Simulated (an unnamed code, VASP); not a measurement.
## Two plane-wave programs on CsRe3

Contents of INCAR:

```
SYSTEM = CsRe3
  PREC = Accurate
  ENCUT = 600
  EDIFF = 1E-6
  ISMEAR = 0
  SIGMA = 0.1
  LREAL = .False.
  LASPH = .True.
  NELM = 100
  ALGO = Normal
  ISIF = 3
  LWAVE = .False.
  LCHARG = .False.
  GGA = PE
  IBRION = 2
  NSW = 90
  EDIFFG = -0.04
```

KPOINTS

```
Automatic mesh
0
Gamma
  4 4 4
  0 0 0
```

File POSCAR:

```
CsRe3
1.0
    4.4056835171      0.0000000000      0.0000000000
    0.0000000000      4.4056835171      0.0000000000
    0.0000000000      0.0000000000      4.3603992397
Cs Re
1 3
Direct
    0.0000000000      0.0000000000      0.0000000000
    0.0000000000      0.5000000000      0.5000000000
    0.5000000000      0.0000000000      0.5000000000
    0.5000000000      0.5000000000      0.0000000000
```

Input for the unnamed code:

```yaml
crystal:
  lattice:
    - [4.4056835171, 0.0, 0.0]
    - [0.0, 4.4056835171, 0.0]
    - [0.0, 0.0, 4.3603992397]
  atoms:
    - { symbol: Cs, position: [0.0, 0.0, 0.0] }
    - { symbol: Re, position: [0.0, 0.5, 0.5] }
    - { symbol: Re, position: [0.5, 0.0, 0.5] }
    - { symbol: Re, position: [0.5, 0.5, 0.0] }
basis:
  ecutwfc: 420
kpoints:
  mp_grid: { grid: [4, 4, 4] }
hamiltonian:
  xc: pbe
scf:
  occupations: { method: gaussian, width: 0.1 }
  lower_state_search: "off"
output:
  forces: true
  stress: true
  eigenvalues: true
relax:
  adjacent_minimum: "off"
  f_tol: 0.04
  max_steps: 70
  cell: { stress_tol: 0.4 }
```

Alike in both runs: task relaxation of cell and atoms; functional PBE; k mesh 4 × 4 × 4; occupations gaussian, width 0.1 eV; no spin polarisation.

|  | VASP | unnamed code |
| --- | --- | --- |
| version | VASP 6.6.1 | unnamed code |
| potentials or method | VASP PAW PBE potentials, release 64 (Cs_sv, Re) | scalar-relativistic, plane waves, PAW |
| plane-wave cutoff (eV) | 600 | 420 |
| valence electrons in the cell | 30 | 54 |

```tsv
	VASP	unnamed code	unnamed code less VASP
gap on the k mesh at the Fermi level, each at its own relaxed structure (eV)	none	none	-
relaxed volume (Å³/atom)	18.06	17.82	-0.239
relaxed length of the cell vector where the two differ most in proportion (Å)	4.891	4.863	-0.0279
```

A gap of «none» marks a metal or a gap that the smearing closes. VASP's potentials hold 30 valence electrons a cell and the unnamed code's 54, so a difference there can come from the potentials and not from the codes.

The k mesh is coarse, so the values compare programs but aren't converged. Neither program's run includes spin-orbit coupling.

How long it took:

|  | unnamed code | VASP |
| --- | --- | --- |
| wall time | 23 s | not given |
| run on | 1 thread | 1 core |
| processor | Intel Xeon 6975P-C (Granite Rapids) | Intel Xeon 8259CL |
| launch command | `dft run input.yaml --threads 1 --pin off --max-ram 2560MiB --backend cpu --events-out ev --progress --plain --runs-dir out` | `mpirun -np 1 vasp_std > vasp.out` |

Each run was timed once on a host shared with other jobs, which can slow it. The unnamed code's time covers its whole relaxation, of 13 steps. The unnamed code was a development build.
